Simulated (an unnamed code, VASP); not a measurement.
# Ga4P3N: VASP beside the unnamed code

The input POSCAR:

```
Ga4P3N
1.0
    5.2139728300      0.0000000000      0.0000000000
    0.0000000000      5.2139728300      0.0000000000
    0.0000000000      0.0000000000      5.2139728300
N Ga P
1 4 3
Direct
    0.0000000000      0.0000000000      0.0000000000
    0.7722587181      0.7722587181      0.7722587181
    0.2277412819      0.2277412819      0.7722587181
    0.2277412819      0.7722587181      0.2277412819
    0.7722587181      0.2277412819      0.2277412819
    0.5000000000      0.5000000000      0.0000000000
    0.5000000000      0.0000000000      0.5000000000
    0.0000000000      0.5000000000      0.5000000000
```

Contents of INCAR.step1:

```
SYSTEM = Ga4P3N
PREC     = Accurate       ! precision mode
ENCUT    = 520            ! plane-wave cutoff, eV
ISMEAR   = -1             ! smearing method
SIGMA    = 0.02           ! smearing width, eV
LREAL    = .False.        ! projectors in reciprocal space
LASPH    = .True.         ! aspherical terms in the spheres
NELM     = 80             ! most SCF steps
NBANDS   = 46             ! bands
GGA      = PE             ! functional
ALGO     = Normal         ! electronic algorithm
EDIFF    = 1E-4           ! SCF threshold, eV
LWAVE    = .True.         ! write WAVECAR
LCHARG   = .False.        ! write CHGCAR
```

File INCAR.step2:

```
SYSTEM = Ga4P3N
PREC     = Accurate       ! precision mode
ENCUT    = 520            ! plane-wave cutoff, eV
EDIFF    = 1E-7           ! SCF threshold, eV
ISMEAR   = -1             ! smearing method
SIGMA    = 0.02           ! smearing width, eV
LREAL    = .False.        ! projectors in reciprocal space
LASPH    = .True.         ! aspherical terms in the spheres
NELM     = 80             ! most SCF steps
ALGO     = Normal         ! electronic algorithm
ISIF     = 2              ! what is computed and relaxed
LWAVE    = .False.        ! write WAVECAR
LCHARG   = .True.         ! write CHGCAR
METAGGA  = R2SCAN         ! meta-GGA
LMIXTAU  = .True.       
LELF     = .True.         ! ELF
LVHAR    = .True.       
NBANDS   = 46             ! bands
ISTART   = 1
```

File KPOINTS:

```
Automatic mesh
0
Gamma
  6 6 6
  0 0 0
```

Input for the unnamed code:

```yaml
crystal:
  lattice:
    - [5.21397283, 0.0, 0.0]
    - [0.0, 5.21397283, 0.0]
    - [0.0, 0.0, 5.21397283]
  atoms:
    - { symbol: "N", position: [0.0, 0.0, 0.0] }
    - { symbol: Ga, position: [0.7722587181, 0.7722587181, 0.7722587181] }
    - { symbol: P, position: [0.5, 0.5, 0.0] }
    - { symbol: Ga, position: [0.2277412819, 0.2277412819, 0.7722587181] }
    - { symbol: P, position: [0.5, 0.0, 0.5] }
    - { symbol: Ga, position: [0.2277412819, 0.7722587181, 0.2277412819] }
    - { symbol: P, position: [0.0, 0.5, 0.5] }
    - { symbol: Ga, position: [0.7722587181, 0.2277412819, 0.2277412819] }
kpoints:
  mp_grid: { grid: [6, 6, 6] }
  band_path:
    path: [[0.0, 0.0, 0.0], [0.0, 0.5, 0.0], [0.5, 0.5, 0.0], [0.5, 0.5, 0.5]]
    npoints: 1
hamiltonian:
  xc: r2scan
scf:
  occupations: { method: fermi_dirac, width: 0.02 }
  n_extra_bands: 6
output:
  forces: true
  stress: true
  eigenvalues: true
```

Alike in both runs: task single point; functional r2SCAN; k mesh 6 × 6 × 6; occupations fermi-dirac, width 0.02 eV; no spin polarisation.

|  | VASP | unnamed code |
| --- | --- | --- |
| version | VASP 6.6.1 | unnamed code |
| potentials or method | VASP PAW PBE potentials, release 64 (N, Ga_d, P) | plane waves, PAW |
| plane-wave cutoff (eV) | 520 | 500 |
| valence electrons in the cell | 72 | 72 |

VASP gave:

* pressure (GPa): 0.1
* rms of the force components (eV/Å): 0.010

Question: Which values does the unnamed code return?

Answer: Pressure (GPa): 0.0; rms of the force components (eV/Å): 0.002.

VASP's potentials were made for PBE, not for r2SCAN.

Time and hardware:

- unnamed code: 11 s of wall time on 2 threads of an AMD EPYC 7R13 (Zen 3), started by `dft run input.yaml --threads 2 --pin off --max-ram 20275MiB --backend cpu --events-out ev --progress --plain --runs-dir out`.

Each run was timed once on a shared host, so it is rough. A run may also have computed things that aren't shown. The unnamed code was a development build.
